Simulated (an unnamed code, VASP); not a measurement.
**Two plane-wave programs on SiO2**

File POSCAR:

```
SiO2
1.0
    4.1773000000      0.0000000000      0.0000000000
    0.0000000000      4.1773000000      0.0000000000
    0.0000000000      0.0000000000      2.6652000000
Si O
2 4
Direct
    0.0000000000      0.0000000000      0.0000000000
    0.5000000000      0.5000000000      0.5000000000
    0.3059000000      0.3059000000      0.0000000000
    0.1941000000      0.8059000000      0.5000000000
    0.6941000000      0.6941000000      0.0000000000
    0.8059000000      0.1941000000      0.5000000000
```

INCAR.step1

```
SYSTEM = SiO2
PREC     = Accurate       ! precision mode
ENCUT    = 600            ! plane-wave cutoff, eV
ISMEAR   = -1             ! smearing method
SIGMA    = 0.02           ! smearing width, eV
LREAL    = .FALSE.        ! projectors in reciprocal space
LASPH    = .TRUE.         ! aspherical terms in the spheres
NELM     = 60             ! most SCF steps
GGA      = PE             ! functional
ALGO     = Normal         ! electronic algorithm
EDIFF    = 1E-4           ! SCF threshold, eV
LWAVE    = .TRUE.         ! write WAVECAR
LCHARG   = .FALSE.        ! write CHGCAR
```

File INCAR.step2:

```
SYSTEM = SiO2
PREC     = Accurate       ! precision mode
ENCUT    = 600            ! plane-wave cutoff, eV
EDIFF    = 1E-7           ! SCF threshold, eV
ISMEAR   = -1             ! smearing method
SIGMA    = 0.02           ! smearing width, eV
LREAL    = .FALSE.        ! projectors in reciprocal space
LASPH    = .TRUE.         ! aspherical terms in the spheres
NELM     = 60             ! most SCF steps
ALGO     = Normal         ! electronic algorithm
ISIF     = 3              ! what is computed and relaxed
LWAVE    = .FALSE.        ! write WAVECAR
LCHARG   = .FALSE.        ! write CHGCAR
METAGGA  = R2SCAN         ! meta-GGA
LMIXTAU  = .TRUE.       
IVDW     = 13             ! dispersion correction
VDW_S6   = 1.0          
VDW_S8   = 0.6018749    
VDW_A1   = 0.51559235   
VDW_A2   = 5.77342911   
IBRION   = 2              ! ionic algorithm
NSW      = 80             ! ionic steps
EDIFFG   = -0.01          ! ionic threshold
ISTART   = 1
```

The input KPOINTS:

```
Automatic mesh
0
G
  6 6 8
  0 0 0
```

Input for the unnamed code:

```yaml
crystal:
  lattice:
    a: 4.1773
    b: 4.1773
    c: 2.6652
    alpha: 90.0
    beta: 90.0
    gamma: 90.0
  space_group: 136
  setting:
    hermann_mauguin: P42/mnm
  atoms:
    - { symbol: Si, position: [0.0, 0.0, 0.0] }
    - { symbol: O, position: [0.3059, 0.3059, 0.0] }
kpoints:
  mp_grid:
    grid: [6, 6, 8]
hamiltonian:
  xc: r2scan
  dispersion: d4
scf:
  occupations:
    method: fermi_dirac
    width: 0.02
relax:
  cell: {}
```

Alike in both runs: task relaxation of cell and atoms; functional r2SCAN; dispersion D4; k mesh 6 × 6 × 8; occupations fermi-dirac, width 0.02 eV; no spin polarisation.

|  | VASP | unnamed code |
| --- | --- | --- |
| version | VASP 6.6.1 | unnamed code |
| potentials or method | VASP PAW PBE potentials, release 64 (Si, O), cutoff 600 eV | plane waves, PAW |
| valence electrons in the cell | 32 | 32 |

|  | VASP | unnamed code | unnamed code less VASP |
| --- | --- | --- | --- |
| relaxed volume (Å³/atom) | 7.74 | 7.74 | +0.005 |
| relaxed length of the cell vector where the two differ most in proportion (Å) | 2.669 | 2.665 | -0.0035 |

VASP's potentials were made for PBE, not for r2SCAN.

Run times:

|  | unnamed code | VASP |
| --- | --- | --- |
| wall time | 45 s | not given |
| run on | 1 thread | 1 core |
| processor | Intel Xeon at 2.3 GHz | Intel Xeon 6975P-C (Granite Rapids) |
| launch command | not recorded | `mpirun -np 1 vasp_std > vasp.out` |

Each time is that of a single run on a host shared with other jobs, which can slow it. The unnamed code's time covers its whole relaxation, of 4 steps. The unnamed code was a development build. These times show the scale of the cost.
